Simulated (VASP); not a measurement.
Wanted: the native input for a VASP 6.6.1 run.

| Property | Result |
| --- | --- |
| Task | relaxation of cell and atoms |
| Functional | PBEsol |
| Potentials or basis | VASP PAW PBE potentials, release 64 (Fe, Br, I) |
| Cutoff | 500 eV |
| k mesh | 12 × 12 × 1 |
| Occupations | fermi-dirac, width 0.02 eV |
| Spin | no spin polarisation |
| Dipole correction | yes |
| Further INCAR settings | ALGO = Normal; EDIFF = 1e-07; NELMDL = -8; IBRION = 2; EDIFFG = -0.005; NSW = 80; ISIF = 3 |

The structure of FeIBr lies in POSCAR:

```
FeIBr
1.0
    3.7472243409      0.0000000000      0.0000000000
   -1.8736121704      3.2451914729      0.0000000000
    0.0000000000      0.0000000000     30.0400842064
Fe Br I
1 1 1
Direct
    0.0000000000      0.0000000000      0.2997092159
    0.3333333333      0.6666666667      0.3443474493
    0.6666666667      0.3333333333      0.2547424131
```

One way to write it, as run:

INCAR

```
SYSTEM = FeIBr
PREC = Accurate ; ENCUT = 500
EDIFF = 1E-7 ; ISMEAR = -1
SIGMA = 0.02 ; LREAL = .FALSE.
LASPH = .TRUE. ; NELM = 120
ALGO = Normal ; ISIF = 3
LWAVE = .FALSE. ; LCHARG = .FALSE.
LDIPOL = .TRUE. ; IDIPOL = 3
DIPOL = 0.5 0.5 0.300 ; GGA = PS
IBRION = 2 ; NSW = 80
EDIFFG = -0.005 ; GGA_COMPAT = .FALSE.
NELMIN = 4 ; NELMDL = -8
LATTICE_CONSTRAINTS = .TRUE. .TRUE. .FALSE.
```

KPOINTS

```
regular mesh
0
G
  12 12 1
  0 0 0
```

Potentials or basis: VASP PAW PBE potentials, release 64 (Fe, Br, I).

Command:

```console
$ cat potpaw_PBE.64/Fe/POTCAR potpaw_PBE.64/Br/POTCAR potpaw_PBE.64/I/POTCAR > POTCAR
$ mpirun -np 1 vasp_std > vasp.out
```

It gave:

| Property | Result |
| --- | --- |
| Relaxed cell | a = 3.678 Å, b = 3.678 Å, c = 30.040 Å, α = 90.00°, β = 90.00°, γ = 120.00° |
| Space group after relaxing (to 0.1 Å) | P3m1 (No. 156) |
| Energy gained by relaxing | 15.8 meV/atom |
| Ionic steps | 9 |
| Largest force after relaxing | 0.004 eV/Å |
| Band gap on the k mesh | 0.70 eV (least direct gap 0.75 eV) |

Caveat: the relaxation moved the vacuum too, so the length across it says nothing of the material; the PAW data sets were made with another functional, which shifts forces and pressure a little; spin-orbit coupling is left out, which moves the levels of the heavy elements; the run has no spin polarisation.

Wall time 17 min on 1 thread of AMD EPYC 7R13 Processor (Zen 3) (shared host), peak memory 0.51 GiB.
